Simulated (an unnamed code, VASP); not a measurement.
# BaTiO3: VASP beside the unnamed code

Contents of INCAR:

```
PREC = Accurate
ENCUT = 520
EDIFF = 1E-8
ISMEAR = -1
SIGMA = 0.05
LREAL = False
LASPH = True
NELM = 100
ALGO = Normal
ISIF = 2
LWAVE = False
LCHARG = False
GGA = PE
LEFG = True
NBANDS = 28
```

The input KPOINTS:

```
regular mesh
0
Gamma
  8 8 8
```

The input POSCAR:

```
BaTiO3
1.0
    4.0073000000      0.0000000000      0.0000000000
    0.0000000000      4.0073000000      0.0000000000
    0.0000000000      0.0000000000      3.8870810000
Ba Ti O
1 1 3
Direct
    0.5000000000      0.5000000000      0.5000000000
    0.0000000000      0.0000000000      0.0000000000
    0.5000000000      0.0000000000      0.0000000000
    0.0000000000      0.5000000000      0.0000000000
    0.0000000000      0.0000000000      0.5000000000
```

Input for the unnamed code:

```yaml
crystal:
  lattice:
    - [4.0073, 0.0, 0.0]
    - [0.0, 4.0073, 0.0]
    - [0.0, 0.0, 3.887081]
  atoms:
    - { symbol: Ba, position: [0.5, 0.5, 0.5] }
    - { symbol: Ti, position: [0.0, 0.0, 0.0] }
    - { symbol: O, position: [0.5, 0.0, 0.0] }
    - { symbol: O, position: [0.0, 0.5, 0.0] }
    - { symbol: O, position: [0.0, 0.0, 0.5] }
kpoints:
  mp_grid: { grid: [8, 8, 8] }
scf:
  occupations: { method: fermi_dirac, width: 0.05 }
hamiltonian:
  xc: pbe
  pseudopotentials: { kind: paw }
output:
  forces: true
  stress: true
  eigenvalues: true
  efg: { contact_densities: true }
  write_density: true
  write_potential: true
  elf: true
  volumetric_format: npy
```

Change from the starting cell: zz strain of -3 %, PAW files.

Alike in both runs: task electric field gradients; functional PBE; k mesh 8 × 8 × 8; occupations fermi-dirac, width 0.05 eV; no spin polarisation.

|  | VASP | unnamed code |
| --- | --- | --- |
| version | VASP 6.6.1 | unnamed code |
| potentials or method | VASP PAW PBE potentials, release 64 (Ba_sv, Ti_sv, O) | PAW with the unnamed code's default frozen-core files, scalar-relativistic |
| plane-wave cutoff (eV) | 520 | 420 |
| valence electrons in the cell | 40 | 40 |

The unnamed code gave:

| Quantity | Value |
| --- | --- |
| pressure (GPa) | 7.3 |
| traceless stress, the component that is largest in VASP (GPa) | 4.56 |
| size of Vzz on the site where it differs most (V/Å²) | 14.0 |

Question: Which values does VASP return?

Answer: Pressure (GPa): 9.2; traceless stress, the component that is largest in VASP (GPa): 4.70; size of Vzz on the site where it differs most (V/Å²): 12.6.

With one functional, cell and mesh, what is left measures potentials, basis and numerics.

Neither program's run includes spin-orbit coupling.

How long it took:

- unnamed code: 6.4 s of wall time on 2 threads of an Arm Neoverse V1, started by `dft run input.yaml --threads 2 --pin off --max-ram 6144MiB --backend cpu --events-out ev --progress --plain --runs-dir out`.

Each time is that of a single run on a host shared with other jobs, which can slow it. A run may also have computed things that aren't shown. The unnamed code was a development build. These times show the scale of the cost.
